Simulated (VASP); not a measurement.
Here is a VASP 6.6.1 calculation.

Contents of INCAR:

```
SYSTEM = SiAu
PREC     = Accurate       ! precision mode
ENCUT    = 400            ! plane-wave cutoff, eV
EDIFF    = 1E-8           ! SCF threshold, eV
ISMEAR   = -1             ! smearing method
SIGMA    = 0.08           ! smearing width, eV
LREAL    = .False.        ! projectors in reciprocal space
LASPH    = .True.         ! aspherical terms in the spheres
NELM     = 200            ! most SCF steps
ALGO     = Normal         ! electronic algorithm
ISIF     = 2              ! what is computed and relaxed
LWAVE    = .False.        ! write WAVECAR
LCHARG   = .False.        ! write CHGCAR
LNONCOLLINEAR= .True.         ! non-collinear magnetism
MAGMOM   = 0 0 0 0 0 0    ! initial moments
LORBIT   = 11             ! projections on sites
LSORBIT  = .True.         ! spin-orbit coupling
GGA_COMPAT= .False.      
LORBMOM  = .True.       
LMAXMIX  = 4              ! l up to which the mixer works
GGA      = PE             ! functional
LEFG     = .True.       
NBANDS   = 27             ! bands
```

KPOINTS

```
Automatic mesh
0
Gamma
  15 15 15
  0 0 0
```

Contents of POSCAR:

```
SiAu
1.0
    1.6482809970     -0.9516354773      3.6168697693
    0.0000000000      1.9032709546      3.6168697693
   -1.6482809970     -0.9516354773      3.6168697693
Au Si
1 1
Direct
    0.0000000000      0.0000000000      0.0000000000
    0.5000000000      0.5000000000      0.5000000000
```

Potentials or basis: VASP PAW PBE potentials, release 64 (Au, Si).

Run with:

```bash
$ cat potpaw_PBE.64/Au/POTCAR potpaw_PBE.64/Si/POTCAR > POTCAR
$ mpirun -np 1 vasp_ncl > vasp.out
```

(1) Predict the net moment.

(2) Estimate the pressure.

Answers

(1) 0.00 μB per cell.

(2) 1.5 GPa.

Caveat: without QUAD_EFG the Cq values of the log hold for a quadrupole moment of 1 mb, not for the nuclei.

The VASP run behind this (2 atoms in its input) took 17 min (wall time) on one MPI rank of virtual AMD Turin. The host was shared with other jobs.
